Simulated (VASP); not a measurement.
# Ni (C2/c) in VASP: notebook

The runs below take Ni through single point, with RPBE.

Everything below comes from runs of VASP 6.6.1. Logs are shortened: lines on timing, memory, paths and dates and some standing lists are left out, and cuts for length are marked.

## (1) The cell of the first run

The typed cell holds 2 atoms: a = 4.550 Å, b = 4.550 Å, c = 2.609 Å, α = 97.88°, β = 97.88°, γ = 147.42°.

## (2) Single point, RPBE (12.69 Å³/atom)

INCAR reads:

```
SYSTEM = Ni
PREC     = Accurate       ! precision mode
ENCUT    = 520            ! plane-wave cutoff, eV
EDIFF    = 1E-6           ! SCF threshold, eV
ISMEAR   = -1             ! smearing method
SIGMA    = 0.1            ! smearing width, eV
LREAL    = .FALSE.        ! projectors in reciprocal space
LASPH    = .TRUE.         ! aspherical terms in the spheres
NELM     = 100            ! most SCF steps
ALGO     = Normal         ! electronic algorithm
ISIF     = 2              ! what is computed and relaxed
LWAVE    = .FALSE.        ! write WAVECAR
LCHARG   = .FALSE.        ! write CHGCAR
GGA      = RP             ! functional
NBANDS   = 17             ! bands
KPAR     = 4
```

KPOINTS reads:

```
Automatic mesh
0
G
  25 25 23
  0 0 0
```

POSCAR reads:

```
Ni
1.0
   -3.0883282397      3.0886509004      1.2762424291
    3.0886509004     -3.0883282397      1.2762424291
    1.6090621333      1.6090621333     -1.2756514755
Ni
2
Direct
    0.0000228530      0.9999771470      0.0000000000
    0.7499771470      0.2500228530      0.5000000000
```

Potentials or basis: VASP PAW PBE potentials, release 64 (Ni).

On the command line:

```bash
$ cat potpaw_PBE.64/Ni/POTCAR > POTCAR
$ mpirun -np 4 vasp_std > vasp.out
```

OUTCAR:

```text
SYSTEM = Ni
   PREC = Accurate
   ENCUT = 520
   EDIFF = 1E-6
   ISMEAR = -1
   LREAL = .FALSE.
   LASPH = .TRUE.
   NELM = 100
   ISIF = 2
   GGA = RP

 ion  position               nearest neighbor table
   1  0.000  1.000  0.000-   2 2.54   2 2.54   2 2.54   2 2.54
   2  0.750  0.250  0.500-   1 2.54   1 2.54   1 2.54   1 2.54

  LATTYP: Found a base centered monoclinic cell.
 ALAT       =     2.5524848990
 B/A-ratio  =     3.4223778083
 C/A-ratio  =     1.0220336553
 COS(beta)  =    -0.4888381950

  Lattice vectors:

 A1 = (  -3.0883282397,   3.0886509004,   1.2762424291)
 A2 = (   3.0886509004,  -3.0883282397,   1.2762424291)
 A3 = (   1.6090621333,   1.6090621333,  -1.2756514755)

Analysis of symmetry for initial positions (statically):
=====================================================================
 Subroutine PRICEL returns:
 Original cell was already a primitive cell.

 Routine SETGRP: Setting up the symmetry group for a
 base centered monoclinic supercell.

 Subroutine GETGRP returns: Found  4 space group operations
 (whereof  2 operations were pure point group operations)
 out of a pool of  4 trial point group operations.

The static configuration has the point symmetry C_2 .
 The point group associated with its full space group is C_2h.

Analysis of symmetry for dynamics (positions and initial velocities):
=====================================================================
 Subroutine PRICEL returns:
 Original cell was already a primitive cell.

 Routine SETGRP: Setting up the symmetry group for a
 base centered monoclinic supercell.

 Subroutine GETGRP returns: Found  4 space group operations
 (whereof  2 operations were pure point group operations)
 out of a pool of  4 trial point group operations.

The dynamic configuration has the point symmetry C_2 .
 The point group associated with its full space group is C_2h.

 Subroutine INISYM returns: Found  4 space group operations
 (whereof  2 operations are pure point group operations),
 and found     1 'primitive' translations

----------------------------------------------------------------------------------------

                                     Primitive cell

  volume of cell :      25.3721

  direct lattice vectors                    reciprocal lattice vectors
    -3.088328240  3.088650900  1.276242429     0.074336789  0.236228222  0.391735837
     3.088650900 -3.088328240  1.276242429     0.236228222  0.074336789  0.391735837
     1.609062133  1.609062133 -1.275651475     0.310708882  0.310708882 -0.000078554

  length of vectors
     4.550420908  4.550420908  2.608725471     0.463450857  0.463450857  0.439408722

  position of ions in fractional coordinates (direct lattice)
     0.000022853  0.999977147  0.000000000
     0.749977147  0.250022853  0.500000000

  ion indices of the primitive-cell ions
   primitive index   ion index
                 1           1
                 2           2

----------------------------------------------------------------------------------------

 KPOINTS: Automatic mesh

Automatic generation of k-mesh.
 Grid dimensions read from file:
 generate k-points for:   25   25   23

 Generating k-lattice:

  Cartesian coordinates                     Fractional coordinates (reciprocal lattice)
     0.002973472  0.009449129  0.015669433     0.040000000  0.000000000 -0.000000000
     0.009449129  0.002973472  0.015669433     0.000000000  0.040000000 -0.000000000
     0.013509082  0.013509082 -0.000003415    -0.000000000 -0.000000000  0.043478261

  Length of vectors
     0.018538034  0.018538034  0.019104727

  Shift w.r.t. Gamma in fractional coordinates (k-lattice)
     0.000000000  0.000000000  0.000000000

 Subroutine IBZKPT returns following result:
 ===========================================

 Found   3744 irreducible k-points:

 Following reciprocal coordinates:
            Coordinates               Weight
  0.000000  0.000000  0.000000      1.000000
  0.040000  0.000000 -0.000000      4.000000
  0.080000  0.000000 -0.000000      4.000000
  0.120000  0.000000 -0.000000      4.000000
  0.160000  0.000000 -0.000000      4.000000
  0.200000 -0.000000  0.000000      4.000000
[... 16 lines left out ...]
  0.400000  0.040000 -0.000000      4.000000
  0.440000  0.040000 -0.000000      4.000000
 [... further k-points ...]
   k-points           NKPTS =   3744   k-points in BZ     NKDIM =   3744   number of bands    NBANDS=     17
   number of dos      NEDOS =    301   number of ions     NIONS =      2
   total plane-waves  NPLWV =  25920
   dimension x,y,z NGX =    36 NGY =   36 NGZ =   20
   dimension x,y,z NGXF=    72 NGYF=   72 NGZF=   40
   ions per type =               2
   NGX,Y,Z   is equivalent  to a cutoff of  13.15, 13.15, 12.75 a.u.
   NGXF,Y,Z  is equivalent  to a cutoff of  26.30, 26.30, 25.49 a.u.
 SYSTEM =  Ni
   PREC   = accura    normal or accurate (medium, high low for compatibility)
   ISTART =      0    job   : 0-new  1-cont  2-samecut
   ICHARG =      2    charge: 1-file 2-atom 10-const
   ISPIN  =      1    spin polarized calculation?
   LNONCOLLINEAR =      F non collinear calculations
   LSORBIT =      F    spin-orbit coupling
   LASPH  =      T    aspherical Exc in radial PAW
   ENCUT  =  520.0 eV  38.22 Ry    6.18 a.u.   8.46  8.46  4.85*2*pi/ulx,y,z
   NELM   =    100;   NELMIN=  2; NELMDL= -5     # of ELM steps
   EDIFF  = 0.1E-05   stopping-criterion for ELM
   LREAL  =      F    real-space projection
   EDIFFG = 0.1E-04   stopping-criterion for IOM
   NSW    =      0    number of steps for IOM
   IBRION =     -1    ionic relax: 0-MD 1-quasi-New 2-CG
   NFREE  =      0    steps in history (QN), initial steepest desc. (CG)
   ISIF   =      2    stress and relaxation
   ISYM   =      2    0-nonsym 1-usesym 2-fastsym
   POTIM  = 0.5000    time-step for ionic-motion
   TEBEG  =    0.0;   TEEND  =   0.0 temperature during run
   PSTRESS=    0.0 pullay stress
   NELECT =      20.0000    total number of electrons
   NUPDOWN=      -1.0000    fix difference up-down
   EMIN   =  10.00;   EMAX   =-10.00  energy-range for DOS
   EFERMI =   0.00;   METHOD = LEGACY
   ISMEAR =    -1;   SIGMA  =   0.10  broadening in eV -4-tet -1-fermi 0-gaus
   EFERMI_NEDOS =   21; number of points for ismear=-14 and -15
   IALGO  =     38    algorithm
   IMIX   =      4    mixing-type and parameters
     AMIX     =   0.40;   BMIX     =  1.00
     AMIX_MAG =   1.60;   BMIX_MAG =  1.00
  volume/ion in A,a.u.               =      12.69        85.61
  Fermi-wavevector in a.u.,A,eV,Ry     =   1.512283  2.857800 31.116505  2.286999
  Thomas-Fermi vector in A             =   2.622228
   LORBIT       =      0    0 simple, 1 ext, 2 COOP (PROOUT), +10 PAW based schemes
   GGA     = RP    functional components
   LHFCALC =     F    Hartree Fock is set to
   AEXX    =    0.0000 exact exchange contribution
   IVDW    =     0    specifies the selected vdW correction
   LEPSILON=     F    determine dielectric tensor
   LRPA    =     F    only Hartree local field effects (RPA)
 non-spin polarized calculation
  energy-cutoff  :      520.00
  volume of cell :       25.37
 maximum number of plane-waves:       698
 NGX is ok and might be reduce to    36
   NGX = 17   NGY = 17   NGZ =  9

 number of electron      20.0000011 magnetization

 Free energy of the ion-electron system (eV)
  ---------------------------------------------------
  ext. energy  EPLUGINS =         0.00000000
  ---------------------------------------------------
  free energy    TOTEN  =        -9.60554496 eV

  energy without entropy =       -9.41285894  energy(sigma->0) =       -9.50920195

 E-fermi :   7.3605     XC(G=0): -12.2351

 val. band max:        7.3603829392   @ k =   0.4400   0.0000   0.1739
 cond. band min:       7.3604844115   @ k =  -0.2400   0.3600   0.3913
 fundamental gap:      0.0001014722
 Fermi energy:         7.3604647157

 k-point     1 :       0.0000    0.0000    0.0000
  band No.  band energies     occupation
      1      -0.4740      2.00000
      2       3.6882      2.00000
      3       5.5291      2.00000
      4       5.7802      2.00000
      5       6.1006      1.99999
      6       6.1173      1.99999
[... 9 lines left out ...]
     16      30.9693      0.00000
     17      31.5862      0.00000

 k-point     2 :       0.0400    0.0000   -0.0000
  band No.  band energies     occupation
      1      -0.4190      2.00000
      2       3.7194      2.00000
      3       5.5394      2.00000
      4       5.7929      2.00000
      5       6.0898      1.99999
      6       6.1070      1.99999
[... 9 lines left out ...]
     16      30.2380      0.00000
     17      30.8371      0.00000

 k-point     3 :       0.0800    0.0000   -0.0000
  band No.  band energies     occupation
      1      -0.2549      2.00000
      2       3.8102      2.00000
      3       5.5654      2.00000
      4       5.8199      2.00000
      5       6.0474      2.00000
      6       6.0894      1.99999
[... 9 lines left out ...]
     16      29.0105      0.00000
     17      30.2779      0.00000

 k-point     4 :       0.1200    0.0000   -0.0000
  band No.  band energies     occupation
      1       0.0154      2.00000
      2       3.9517      2.00000
      3       5.5760      2.00000
      4       5.8260      2.00000
      5       5.8789      2.00000
      6       5.9846      2.00000
[... 9 lines left out ...]
     16      27.4629      0.00000
     17      29.6619      0.00000
[... 343 lines left out ...]
      1       3.4917      2.00000
      2       4.3443      2.00000
      3       4.5744      2.00000
      4       5.4168      2.00000
      5       5.8484      2.00000
      6       6.2170      1.99998
[... 9 lines left out ...]
     16      22.6523      0.00000
     17      25.4294      0.00000

 k-point    23 :       0.4000    0.0400   -0.0000
  band No.  band energies     occupation
      1       3.7511      2.00000
      2       4.2826      2.00000
      3       4.5388      2.00000
      4       5.3820      2.00000
      5       6.0306      2.00000
      6       6.2123      1.99998
[... 9 lines left out ...]
     16      22.3852      0.00000
     17      24.9828      0.00000

 k-point    24 :       0.4400    0.0400   -0.0000
  band No.  band energies     occupation
      1       3.8742      2.00000
      2       4.2344      2.00000
      3       4.5276      2.00000
      4       5.3577      2.00000
      5       6.1213      1.99999
      6       6.2744      1.99996
[... 9 lines left out ...]
     16      22.2515      0.00000
     17      24.1595      0.00000

 [... further k-points ...]

------------------------ aborting loop because EDIFF is reached ----------------------------------------

  FORCE on cell =-STRESS in cart. coord.  units (eV):
  Direction    XX          YY          ZZ          XY          YZ          ZX
  --------------------------------------------------------------------------------------
  -------------------------------------------------------------------------------------
  Total       -2.3406380     -2.3406380     -2.2450549     -0.0215208     -0.0019599     -0.0019599
  in kB     -147.8050196   -147.8050196   -141.7692076     -1.3589830     -0.1237605     -0.1237607
  external PRESSURE =    -145.7930823 kB  Pullay stress =       0.0000000 kB

 VOLUME and BASIS-vectors are now :
 -----------------------------------------------------------------------------
  energy-cutoff  :      520.00
  volume of cell :       25.37
      direct lattice vectors                 reciprocal lattice vectors
    -3.088328240  3.088650900  1.276242429     0.074336789  0.236228222  0.391735837
     3.088650900 -3.088328240  1.276242429     0.236228222  0.074336789  0.391735837
     1.609062133  1.609062133 -1.275651475     0.310708882  0.310708882 -0.000078554

 POSITION                                       TOTAL-FORCE (eV/Angst)
 -----------------------------------------------------------------------------------
      3.08851     -3.08819      1.27624         0.000808     -0.000808     -0.000000
     -0.73941      2.34880      0.63842        -0.000808      0.000808      0.000000
 -----------------------------------------------------------------------------------
    total drift:                                0.000000      0.000000     -0.000000

  FREE ENERGIE OF THE ION-ELECTRON SYSTEM (eV)
  ---------------------------------------------------
  free  energy   TOTEN  =        -9.6055449560 eV

  energy  without entropy=       -9.4128589379  energy(sigma->0) =       -9.50920195
```

Wall time 14 min (4 MPI ranks of Oxide Virtual Turin-like, shared host); peak memory 1.3 GiB.

What came out:

```yaml
Free_energy: -9.6055 eV
Pressure: -14.6 GPa
Band_gap_on_the_k_mesh: zero (bands 10 and 11 overlap by 0.60 eV)
```

Caveat: the cell stands under tension; the PAW data sets were made with another functional, which shifts forces and pressure a little; the run has no spin polarisation. Spin polarisation is off, so any magnetic state and its effect on volume and gap are missing.

## (3) Single point, RPBE (11.78 Å³/atom)

This run uses another cell than the first one, of 11.78 Å³/atom.

INCAR reads:

```
SYSTEM = Ni
ALGO = Normal
EDIFF = 1E-6
ENCUT = 520
GGA = RP
ISIF = 2
ISMEAR = -1
LASPH = .True.
LCHARG = .True.
LELF = .True.
LREAL = .False.
LVHAR = .True.
LWAVE = .False.
NBANDS = 17
NELM = 80
PREC = Accurate
SIGMA = 0.1
```

KPOINTS reads:

```
k-points
0
Gamma
  25 25 23
  0 0 0
```

POSCAR reads:

```
Ni
1.0
   -3.0129728958      3.0132876836      1.2451020581
    3.0132876836     -3.0129728958      1.2451020581
    1.5698009470      1.5698009470     -1.2445255238
Ni
2
Direct
    0.0000228530      0.9999771470      0.0000000000
    0.7499771470      0.2500228530      0.5000000000
```

Potentials or basis: VASP PAW PBE potentials, release 64 (Ni).

On the command line:

```bash
$ cat potpaw_PBE.64/Ni/POTCAR > POTCAR
$ mpirun -np 1 vasp_std > vasp.out
```

Wall time 35 min (1 thread of Oxide Virtual Turin-like, shared host); peak memory 1.2 GiB.

It converged, with:

* Free energy: -9.7256 eV
* Pressure: -5.9 GPa
* Band gap on the k mesh: zero (bands 10 and 11 overlap by 0.67 eV)

Stress tensor (GPa, compression positive):
```
-6.00 -0.01 -0.02
-0.01 -6.00 -0.02
-0.02 -0.02 -5.72
```

Levels at points of the mesh, in eV from the Fermi level:
```csv
k point,band 6,band 7,band 8,band 9,band 10,band 11,band 12,band 13,band 14,band 15
"(0.00, 0.00, 0.00)",-1.38,-1.32,-1.18,-0.51,-0.48,-0.30,-0.03,5.13,21.45,23.64
```

Caveat: the cell stands under tension; the PAW data sets were made with another functional, which shifts forces and pressure a little; the run has no spin polarisation. Spin polarisation is off, so any magnetic state and its effect on volume and gap are missing.
